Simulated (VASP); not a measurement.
A run of VASP 6.6.1 is set up as follows.

Contents of INCAR:

```
PREC = Accurate
ENCUT = 400
EDIFF = 1E-6
ISMEAR = 1
SIGMA = 0.1
LREAL = False
LASPH = True
NELM = 120
ALGO = Normal
ISIF = 2
LWAVE = False
LCHARG = False
LDIPOL = True
IDIPOL = 3
DIPOL = 0.5 0.5 0.732
GGA = PS
NBANDS = 30
GGA_COMPAT = False
NELMDL = -8
```

Contents of KPOINTS:

```
regular mesh
0
Gamma
  15 15 1
```

The input POSCAR:

```
Ag
1.0
    2.9261087191      0.0000000000      0.0000000000
   -1.4630543596      2.5340844850      0.0000000000
    0.0000000000      0.0000000000     35.7343813186
Ag
4
Direct
    0.3333333333      0.6666666667      0.6345273339
    0.0000000000      0.0000000000      0.6997349040
    0.6666666667      0.3333333333      0.7644047925
    0.3333333333      0.6666666667      0.8284720248
```

Potentials or basis: VASP PAW PBE potentials, release 64 (Ag).

Command:

```sh
$ cat potpaw_PBE.64/Ag/POTCAR > POTCAR
$ mpirun -np 1 vasp_std > vasp.out
```

Q: Estimate the largest force.

A: 0.178 eV/Å.

Q: What does it give for the band gap on the k mesh?

A: Zero (bands 22 and 23 overlap by 6.24 eV).

Forces on the atoms (eV/Å):
```
Ag   0.000  0.000  0.178
Ag   0.000  0.000 -0.125
Ag   0.000  0.000 -0.005
Ag   0.000  0.000 -0.048
```

Caveat: the PAW data sets were made with another functional, which shifts forces and pressure a little.

Cost: the PBEsol single point behind this (4 atoms in its input) took 5.8 min of wall time on one MPI rank of Intel Xeon 8481C. The host was shared, so the time is rough.
